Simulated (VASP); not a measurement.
# K (Im-3m) in VASP: settings compared

The runs below take K through single point, with BLYP, RPBE.

Everything below comes from runs of VASP 6.6.1. Logs are shortened: lines on timing, memory, paths and dates and some standing lists are left out, and cuts for length are marked.

### 1 The cell of the first run

It takes space group Im-3m (No. 229, cubic). The conventional cell has a = 5.236 Å, b = 5.236 Å, c = 5.236 Å, α = 90.00°, β = 90.00°, γ = 90.00°.

### 2 Single point, BLYP

File INCAR:

```
PREC = Accurate
ENCUT = 500
EDIFF = 1E-6
ISMEAR = 0
SIGMA = 0.1
LREAL = F
LASPH = T
NELM = 120
ALGO = Normal
ISIF = 2
LWAVE = F
LCHARG = F
GGA = B5
ALDAX = 1.0
AGGAX = 1.0
AGGAC = 1.0
ALDAC = 0.0
NBANDS = 10
GGA_COMPAT = F
```

File KPOINTS:

```
Automatic mesh
0
Gamma
  6 6 6
```

File POSCAR:

```
K
1.0
   -2.6180000000      2.6180000000      2.6180000000
    2.6180000000     -2.6180000000      2.6180000000
    2.6180000000      2.6180000000     -2.6180000000
K
1
Direct
    0.0000000000      0.0000000000      0.0000000000
```

Potentials or basis: VASP PAW PBE potentials, release 64 (K_sv).

Command:

```
cat potpaw_PBE.64/K_sv/POTCAR > POTCAR
mpirun -np 1 vasp_std > vasp.out
```

OUTCAR:

```text
PREC = Accurate
   ENCUT = 500
   EDIFF = 1E-6
   ISMEAR = 0
   LREAL = F
   LASPH = T
   NELM = 120
   ISIF = 2
   GGA = B5

 ion  position               nearest neighbor table
   1  0.000  0.000  0.000-

  LATTYP: Found a body centered cubic cell.
 ALAT       =     5.2360000000

  Lattice vectors:

 A1 = (  -2.6180000000,   2.6180000000,   2.6180000000)
 A2 = (   2.6180000000,  -2.6180000000,   2.6180000000)
 A3 = (   2.6180000000,   2.6180000000,  -2.6180000000)

Analysis of symmetry for initial positions (statically):
=====================================================================
 Subroutine PRICEL returns:
 Original cell was already a primitive cell.

 Routine SETGRP: Setting up the symmetry group for a
 body centered cubic supercell.

 Subroutine GETGRP returns: Found 48 space group operations
 (whereof 48 operations were pure point group operations)
 out of a pool of 48 trial point group operations.

The static configuration has the point symmetry O_h .

Analysis of symmetry for dynamics (positions and initial velocities):
=====================================================================
 Subroutine PRICEL returns:
 Original cell was already a primitive cell.

 Routine SETGRP: Setting up the symmetry group for a
 body centered cubic supercell.

 Subroutine GETGRP returns: Found 48 space group operations
 (whereof 48 operations were pure point group operations)
 out of a pool of 48 trial point group operations.

The dynamic configuration has the point symmetry O_h .

 Subroutine INISYM returns: Found 48 space group operations
 (whereof 48 operations are pure point group operations),
 and found     1 'primitive' translations

----------------------------------------------------------------------------------------

                                     Primitive cell

  volume of cell :      71.7743

  direct lattice vectors                    reciprocal lattice vectors
    -2.618000000  2.618000000  2.618000000     0.000000000  0.190985485  0.190985485
     2.618000000 -2.618000000  2.618000000     0.190985485  0.000000000  0.190985485
     2.618000000  2.618000000 -2.618000000     0.190985485  0.190985485  0.000000000

  length of vectors
     4.534509014  4.534509014  4.534509014     0.270094263  0.270094263  0.270094263

  position of ions in fractional coordinates (direct lattice)
     0.000000000  0.000000000  0.000000000

  ion indices of the primitive-cell ions
   primitive index   ion index
                 1           1

----------------------------------------------------------------------------------------

 KPOINTS: Automatic mesh

Automatic generation of k-mesh.
 Grid dimensions read from file:
 generate k-points for:    6    6    6

 Generating k-lattice:

  Cartesian coordinates                     Fractional coordinates (reciprocal lattice)
     0.000000000  0.031830914  0.031830914     0.166666667  0.000000000  0.000000000
     0.031830914  0.000000000  0.031830914     0.000000000  0.166666667  0.000000000
     0.031830914  0.031830914  0.000000000     0.000000000  0.000000000  0.166666667

  Length of vectors
     0.045015711  0.045015711  0.045015711

  Shift w.r.t. Gamma in fractional coordinates (k-lattice)
     0.000000000  0.000000000  0.000000000

 Subroutine IBZKPT returns following result:
 ===========================================

 Found     16 irreducible k-points:

 Following reciprocal coordinates:
            Coordinates               Weight
  0.000000  0.000000  0.000000      1.000000
  0.166667  0.000000  0.000000     12.000000
  0.333333  0.000000  0.000000     12.000000
  0.500000  0.000000  0.000000      6.000000
  0.166667  0.166667  0.000000     24.000000
  0.333333  0.166667  0.000000     48.000000
[... 8 lines left out ...]
  0.500000  0.500000  0.333333     12.000000
  0.500000  0.500000  0.500000      1.000000
   k-points           NKPTS =     16   k-points in BZ     NKDIM =     16   number of bands    NBANDS=     10
   number of dos      NEDOS =    301   number of ions     NIONS =      1
   total plane-waves  NPLWV =  46656
   dimension x,y,z NGX =    36 NGY =   36 NGZ =   36
   dimension x,y,z NGXF=    72 NGYF=   72 NGZF=   72
   ions per type =               1
   NGX,Y,Z   is equivalent  to a cutoff of  13.20, 13.20, 13.20 a.u.
   NGXF,Y,Z  is equivalent  to a cutoff of  26.40, 26.40, 26.40 a.u.
 SYSTEM =  unknown system
   PREC   = accura    normal or accurate (medium, high low for compatibility)
   ISTART =      0    job   : 0-new  1-cont  2-samecut
   ICHARG =      2    charge: 1-file 2-atom 10-const
   ISPIN  =      1    spin polarized calculation?
   LNONCOLLINEAR =      F non collinear calculations
   LSORBIT =      F    spin-orbit coupling
   LASPH  =      T    aspherical Exc in radial PAW
   ENCUT  =  500.0 eV  36.75 Ry    6.06 a.u.   8.27  8.27  8.27*2*pi/ulx,y,z
   NELM   =    120;   NELMIN=  2; NELMDL= -5     # of ELM steps
   EDIFF  = 0.1E-05   stopping-criterion for ELM
   LREAL  =      F    real-space projection
   EDIFFG = 0.1E-04   stopping-criterion for IOM
   NSW    =      0    number of steps for IOM
   IBRION =     -1    ionic relax: 0-MD 1-quasi-New 2-CG
   NFREE  =      0    steps in history (QN), initial steepest desc. (CG)
   ISIF   =      2    stress and relaxation
   ISYM   =      2    0-nonsym 1-usesym 2-fastsym
   POTIM  = 0.5000    time-step for ionic-motion
   TEBEG  =    0.0;   TEEND  =   0.0 temperature during run
   PSTRESS=    0.0 pullay stress
   NELECT =       9.0000    total number of electrons
   NUPDOWN=      -1.0000    fix difference up-down
   EMIN   =  10.00;   EMAX   =-10.00  energy-range for DOS
   EFERMI =   0.00;   METHOD = LEGACY
   ISMEAR =     0;   SIGMA  =   0.10  broadening in eV -4-tet -1-fermi 0-gaus
   EFERMI_NEDOS =   21; number of points for ismear=-14 and -15
   IALGO  =     38    algorithm
   IMIX   =      4    mixing-type and parameters
     AMIX     =   0.40;   BMIX     =  1.00
     AMIX_MAG =   1.60;   BMIX_MAG =  1.00
  volume/ion in A,a.u.               =      71.77       484.36
  Fermi-wavevector in a.u.,A,eV,Ry     =   0.819406  1.548454  9.135317  0.671427
  Thomas-Fermi vector in A             =   1.930206
   LORBIT       =      0    0 simple, 1 ext, 2 COOP (PROOUT), +10 PAW based schemes
   GGA     = B5    functional components
   LHFCALC =     F    Hartree Fock is set to
   AEXX    =    0.0000 exact exchange contribution
   IVDW    =     0    specifies the selected vdW correction
   LEPSILON=     F    determine dielectric tensor
   LRPA    =     F    only Hartree local field effects (RPA)
 non-spin polarized calculation
 Gauss-broadening in eV      SIGMA  =   0.10
  energy-cutoff  :      500.00
  volume of cell :       71.77
 maximum number of plane-waves:      1878
 NGX is ok and might be reduce to    36

 number of electron       9.0000000 magnetization

 Free energy of the ion-electron system (eV)
  ---------------------------------------------------
  ext. energy  EPLUGINS =         0.00000000
  ---------------------------------------------------
  free energy    TOTEN  =        -0.68643619 eV

  energy without entropy =       -0.67405048  energy(sigma->0) =       -0.68024334

 E-fermi :   0.3804     XC(G=0):  -5.3314

 val. band max:        0.1149522149   @ k =   0.1667   0.1667   0.1667
 cond. band min:       0.3915696019   @ k =   0.3333   0.1667   0.0000
 fundamental gap:      0.2766173870
 Fermi energy:         0.3804480220

 k-point     1 :       0.0000    0.0000    0.0000
  band No.  band energies     occupation
      1     -31.8929      2.00000
      2     -15.4253      2.00000
      3     -15.4253      2.00000
      4     -15.4253      2.00000
      5      -1.8423      2.00000
      6       4.4221      0.00000
      7       4.4221      0.00000
      8       4.4221      0.00000
      9       5.3483      0.00000
     10       5.3483      0.00000

 k-point     2 :       0.1667    0.0000    0.0000
  band No.  band energies     occupation
      1     -31.8917      2.00000
      2     -15.4440      2.00000
      3     -15.4316      2.00000
      4     -15.4253      2.00000
      5      -1.4914      2.00000
      6       3.8931      0.00000
      7       4.0837      0.00000
      8       4.7050      0.00000
      9       5.1125      0.00000
     10       5.3198      0.00000

 k-point     3 :       0.3333    0.0000    0.0000
  band No.  band energies     occupation
      1     -31.8894      2.00000
      2     -15.4808      2.00000
      3     -15.4441      2.00000
      4     -15.4252      2.00000
      5      -0.5060      2.00000
      6       2.5027      0.00000
      7       3.5809      0.00000
      8       5.1776      0.00000
      9       5.4608      0.00000
     10       5.5198      0.00000

 k-point     4 :       0.5000    0.0000    0.0000
  band No.  band energies     occupation
      1     -31.8882      2.00000
      2     -15.4989      2.00000
      3     -15.4503      2.00000
      4     -15.4252      2.00000
      5       0.7384      0.00000
      6       1.1390      0.00000
      7       3.3788      0.00000
      8       4.9938      0.00000
      9       5.8030      0.00000
     10       6.4530      0.00000
[... 118 lines left out ...]
 k-point    14 :      -0.3333    0.3333    0.3333
  band No.  band energies     occupation
      1     -31.8864      2.00000
      2     -15.4738      2.00000
      3     -15.4647      2.00000
      4     -15.4647      2.00000
      5       0.6654      0.00006
      6       2.5344      0.00000
      7       3.7546      0.00000
      8       3.7546      0.00000
      9       4.2606      0.00000
     10       5.7797      0.00000

 k-point    15 :       0.5000    0.5000    0.3333
  band No.  band energies     occupation
      1     -31.8854      2.00000
      2     -15.4838      2.00000
      3     -15.4716      2.00000
      4     -15.4655      2.00000
      5       1.6748      0.00000
      6       1.8580      0.00000
      7       3.2990      0.00000
      8       3.7633      0.00000
      9       4.5103      0.00000
     10       6.2291      0.00000

 k-point    16 :       0.5000    0.5000    0.5000
  band No.  band energies     occupation
      1     -31.8845      2.00000
      2     -15.4787      2.00000
      3     -15.4787      2.00000
      4     -15.4787      2.00000
      5       2.0019      0.00000
      6       2.0019      0.00000
      7       3.9006      0.00000
      8       3.9006      0.00000
      9       3.9006      0.00000
     10       5.6236      0.00000

------------------------ aborting loop because EDIFF is reached ----------------------------------------

  FORCE on cell =-STRESS in cart. coord.  units (eV):
  Direction    XX          YY          ZZ          XY          YZ          ZX
  --------------------------------------------------------------------------------------
  -------------------------------------------------------------------------------------
  Total        0.0918374      0.0918374      0.0918374      0.0000000     -0.0000000      0.0000000
  in kB        2.0500338      2.0500338      2.0500338      0.0000000     -0.0000000      0.0000000
  external PRESSURE =       2.0500338 kB  Pullay stress =       0.0000000 kB

 VOLUME and BASIS-vectors are now :
 -----------------------------------------------------------------------------
  energy-cutoff  :      500.00
  volume of cell :       71.77
      direct lattice vectors                 reciprocal lattice vectors
    -2.618000000  2.618000000  2.618000000     0.000000000  0.190985485  0.190985485
     2.618000000 -2.618000000  2.618000000     0.190985485  0.000000000  0.190985485
     2.618000000  2.618000000 -2.618000000     0.190985485  0.190985485  0.000000000

 POSITION                                       TOTAL-FORCE (eV/Angst)
 -----------------------------------------------------------------------------------
      0.00000      0.00000      0.00000         0.000000      0.000000     -0.000000
 -----------------------------------------------------------------------------------
    total drift:                               -0.000000     -0.000000      0.000000

  FREE ENERGIE OF THE ION-ELECTRON SYSTEM (eV)
  ---------------------------------------------------
  free  energy   TOTEN  =        -0.6864361902 eV

  energy  without entropy=       -0.6740504801  energy(sigma->0) =       -0.68024334
```

It took 20 s on 1 thread of AMD EPYC 7R13 (Zen 3), shared host; peak memory 0.17 GiB.

Results:

| Quantity | Value |
| --- | --- |
| Free energy | -0.6864 eV |
| Pressure | 0.2 GPa |
| Band gap on the k mesh | zero (an odd number of electrons rules out a gap without spin polarisation) |

Caveat: the PAW data sets were made with another functional, which shifts forces and pressure a little.

### 3 Single point, RPBE

File INCAR:

```
PREC = Accurate
ENCUT = 500
EDIFF = 1E-6
ISMEAR = 0
SIGMA = 0.1
LREAL = False
LASPH = True
NELM = 120
ALGO = Normal
ISIF = 2
LWAVE = False
LCHARG = True
GGA = RP
LELF = True
LVHAR = True
NBANDS = 10
GGA_COMPAT = False
```

File KPOINTS:

```
regular mesh
0
Gamma
  6 6 6
```

POSCAR is that of step 2.

Potentials or basis: VASP PAW PBE potentials, release 64 (K_sv).

Command:

```
cat potpaw_PBE.64/K_sv/POTCAR > POTCAR
mpirun -np 1 vasp_std > vasp.out
```

OUTCAR:

```text
PREC = Accurate
   ENCUT = 500
   EDIFF = 1E-6
   ISMEAR = 0
   LREAL = False
   LASPH = True
   NELM = 120
   ISIF = 2
   GGA = RP

 ion  position               nearest neighbor table
   1  0.000  0.000  0.000-

  LATTYP: Found a body centered cubic cell.
 ALAT       =     5.2360000000

  Lattice vectors:

 A1 = (  -2.6180000000,   2.6180000000,   2.6180000000)
 A2 = (   2.6180000000,  -2.6180000000,   2.6180000000)
 A3 = (   2.6180000000,   2.6180000000,  -2.6180000000)

Analysis of symmetry for initial positions (statically):
=====================================================================
 Subroutine PRICEL returns:
 Original cell was already a primitive cell.

 Routine SETGRP: Setting up the symmetry group for a
 body centered cubic supercell.

 Subroutine GETGRP returns: Found 48 space group operations
 (whereof 48 operations were pure point group operations)
 out of a pool of 48 trial point group operations.

The static configuration has the point symmetry O_h .

Analysis of symmetry for dynamics (positions and initial velocities):
=====================================================================
 Subroutine PRICEL returns:
 Original cell was already a primitive cell.

 Routine SETGRP: Setting up the symmetry group for a
 body centered cubic supercell.

 Subroutine GETGRP returns: Found 48 space group operations
 (whereof 48 operations were pure point group operations)
 out of a pool of 48 trial point group operations.

The dynamic configuration has the point symmetry O_h .

 Subroutine INISYM returns: Found 48 space group operations
 (whereof 48 operations are pure point group operations),
 and found     1 'primitive' translations

----------------------------------------------------------------------------------------

                                     Primitive cell

[... 101 lines left out ...]
  Fermi-wavevector in a.u.,A,eV,Ry     =   0.819406  1.548454  9.135317  0.671427
  Thomas-Fermi vector in A             =   1.930206
   LORBIT       =      0    0 simple, 1 ext, 2 COOP (PROOUT), +10 PAW based schemes
   GGA     = RP    functional components
   LHFCALC =     F    Hartree Fock is set to
   AEXX    =    0.0000 exact exchange contribution
   IVDW    =     0    specifies the selected vdW correction
   LEPSILON=     F    determine dielectric tensor
   LRPA    =     F    only Hartree local field effects (RPA)
 non-spin polarized calculation
 Gauss-broadening in eV      SIGMA  =   0.10
  energy-cutoff  :      500.00
  volume of cell :       71.77
 maximum number of plane-waves:      1878
 NGX is ok and might be reduce to    36

 number of electron       9.0000001 magnetization

 Free energy of the ion-electron system (eV)
  ---------------------------------------------------
  ext. energy  EPLUGINS =         0.00000000
  ---------------------------------------------------
  free energy    TOTEN  =        -0.91345475 eV

  energy without entropy =       -0.90106853  energy(sigma->0) =       -0.90726164

 E-fermi :   0.0847     XC(G=0):  -5.5718

 val. band max:       -0.1842537857   @ k =   0.1667   0.1667   0.1667
 cond. band min:       0.0958092917   @ k =   0.3333   0.1667   0.0000
 fundamental gap:      0.2800630774
 Fermi energy:         0.0846859743

 k-point     1 :       0.0000    0.0000    0.0000
  band No.  band energies     occupation
      1     -32.1675      2.00000
      2     -15.5732      2.00000
      3     -15.5732      2.00000
      4     -15.5732      2.00000
      5      -2.1201      2.00000
      6       4.4349      0.00000
      7       4.4349      0.00000
      8       4.4349      0.00000
      9       5.3362      0.00000
     10       5.3362      0.00000
[... 183 lines left out ...]
 k-point    16 :       0.5000    0.5000    0.5000
  band No.  band energies     occupation
      1     -32.1595      2.00000
      2     -15.6248      2.00000
      3     -15.6248      2.00000
      4     -15.6248      2.00000
      5       1.7066      0.00000
      6       1.7066      0.00000
      7       3.6199      0.00000
      8       3.6199      0.00000
      9       3.6199      0.00000
     10       5.8736      0.00000

------------------------ aborting loop because EDIFF is reached ----------------------------------------

  FORCE on cell =-STRESS in cart. coord.  units (eV):
  Direction    XX          YY          ZZ          XY          YZ          ZX
  --------------------------------------------------------------------------------------
  -------------------------------------------------------------------------------------
  Total        0.2040900      0.2040900      0.2040900     -0.0000000      0.0000000     -0.0000000
  in kB        4.5557872      4.5557872      4.5557872     -0.0000000      0.0000000     -0.0000000
  external PRESSURE =       4.5557872 kB  Pullay stress =       0.0000000 kB

 VOLUME and BASIS-vectors are now :
 -----------------------------------------------------------------------------
  energy-cutoff  :      500.00
  volume of cell :       71.77
      direct lattice vectors                 reciprocal lattice vectors
    -2.618000000  2.618000000  2.618000000     0.000000000  0.190985485  0.190985485
     2.618000000 -2.618000000  2.618000000     0.190985485  0.000000000  0.190985485
     2.618000000  2.618000000 -2.618000000     0.190985485  0.190985485  0.000000000

 POSITION                                       TOTAL-FORCE (eV/Angst)
 -----------------------------------------------------------------------------------
      0.00000      0.00000      0.00000        -0.000000      0.000000     -0.000000
 -----------------------------------------------------------------------------------
    total drift:                               -0.000000     -0.000000      0.000000

  FREE ENERGIE OF THE ION-ELECTRON SYSTEM (eV)
  ---------------------------------------------------
  free  energy   TOTEN  =        -0.9134547472 eV

  energy  without entropy=       -0.9010685256  energy(sigma->0) =       -0.90726164
```

Wall time 9.7 s (1 thread of AMD EPYC 7R13 (Zen 3), shared host); peak memory 0.17 GiB.

What came out:

```
Free energy            : -0.9135 eV
Pressure               : 0.5 GPa
Band gap on the k mesh : zero (an odd number of electrons rules out a gap without spin polarisation)
```

Levels at points of the mesh, in eV from the Fermi level:
```
           k point  band 2  band 3  band 4  band 5  band 6  band 7
(0.00, 0.00, 0.00)  -15.66  -15.66  -15.66   -2.20    4.35    4.35
(0.50, 0.00, 0.00)  -15.73  -15.68  -15.66    0.45    0.65    3.18
(0.50, 0.50, 0.50)  -15.71  -15.71  -15.71    1.62    1.62    3.54
```

Caveat: the PAW data sets were made with another functional, which shifts forces and pressure a little.

The gap in the log of VASP goes by the Fermi energy; the results here count the filled bands.